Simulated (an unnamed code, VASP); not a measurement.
Two plane-wave programs on CdCoCl4

Contents of INCAR:

```
ALGO = Normal ; EDIFF = 1E-6
EDIFFG = -0.08 ; ENCUT = 600
GGA = PE ; IBRION = 2
ISIF = 3 ; ISMEAR = 0
ISPIN = 2 ; LASPH = True
LCHARG = False ; LMAXMIX = 4
LORBIT = 11 ; LREAL = False
LWAVE = False ; MAGMOM = 0 3 0 0 0 0
NELM = 150 ; NSW = 36
PREC = Accurate ; SIGMA = 0.15
```

File KPOINTS:

```
k-points
0
Gamma
  4 4 1
```

POSCAR

```
CdCoCl4
1.0
    3.4199021400      0.0000000000      0.0000000000
   -1.7099510700      2.9617221300      0.0000000000
    0.0000000000      0.0000000000     13.6448422700
Cd Co Cl
1 1 4
Direct
    0.6666666700      0.3333333300      0.5000000000
    0.6666666700      0.3333333300      0.0000000000
    0.3333333300      0.6666666700      0.6259580300
    0.0000000000      0.0000000000      0.8781179800
    0.0000000000      0.0000000000      0.1218820200
    0.3333333300      0.6666666700      0.3740419700
```

Input for the unnamed code:

```yaml
crystal:
  lattice:
    - [3.41990214, 0.0, 0.0]
    - [-1.70995107, 2.96172213, 0.0]
    - [0.0, 0.0, 13.64484227]
  atoms:
    - { symbol: Cd, position: [0.66666667, 0.33333333, 0.5] }
    - { symbol: Co, position: [0.66666667, 0.33333333, 0.0], spin: 3.0 }
    - { symbol: Cl, position: [0.33333333, 0.66666667, 0.62595803] }
    - { symbol: Cl, position: [0.0, 0.0, 0.87811798] }
    - { symbol: Cl, position: [0.0, 0.0, 0.12188202] }
    - { symbol: Cl, position: [0.33333333, 0.66666667, 0.37404197] }
basis:
  ecutwfc: 420
kpoints:
  mp_grid: { grid: [4, 4, 1] }
hamiltonian:
  xc: pbe
scf:
  occupations: { method: gaussian, width: 0.15 }
  lower_state_search: "off"
output:
  forces: true
  stress: true
  eigenvalues: true
  populations: true
magnetization:
  spin_polarized: true
relax:
  adjacent_minimum: "off"
  f_tol: 0.08
  max_steps: 16
  cell: { stress_tol: 0.8 }
```

Change from the starting cell: species swapped into the TaWSe4 type (P-6m2, No. 187).

Alike in both runs: task relaxation of cell and atoms; functional PBE; k mesh 4 × 4 × 1; occupations gaussian, width 0.15 eV; collinear spin.

```csv
,VASP,unnamed code
version,VASP 6.6.1,unnamed code
potentials or method,"VASP PAW PBE potentials, release 64 (Cd, Co, Cl)","scalar-relativistic, plane waves, PAW"
plane-wave cutoff (eV),600,420
valence electrons in the cell,49,65
```

The unnamed code gave:

* gap on the k mesh at the Fermi level, each at its own relaxed structure (eV): none
* net moment per atom (μB): 0.50
* size of the moment on the site where the two differ most (μB): 2.49
* relaxed volume (Å³/atom): 25.06
* relaxed length of the cell vector where the two differ most in proportion (Å): 13.715

Problem. Which values does VASP return?

Solution. gap on the k mesh at the Fermi level, each at its own relaxed structure (eV): none; net moment per atom (μB): 0.50; size of the moment on the site where the two differ most (μB): 2.47; relaxed volume (Å³/atom): 24.03; relaxed length of the cell vector where the two differ most in proportion (Å): 13.162.

Site moments also hang on the region over which each program counts them. A gap of «none» marks a metal or a gap that the smearing closes. VASP's potentials hold 49 valence electrons a cell and the unnamed code's 65, so a difference there can come from the potentials and not from the codes.

The k mesh is coarse, so the values compare programs but aren't converged.

How long it took:

- unnamed code: 28 s of wall time on 1 thread of an Arm Neoverse V1, started by `dft run input.yaml --threads 1 --pin off --max-ram 2560MiB --backend cpu --events-out ev --progress --plain --runs-dir out`.

Each run was timed once on a shared host, so it is rough. The unnamed code's time covers its whole relaxation, of 5 steps. The unnamed code was a development build. These times show the scale of the cost.
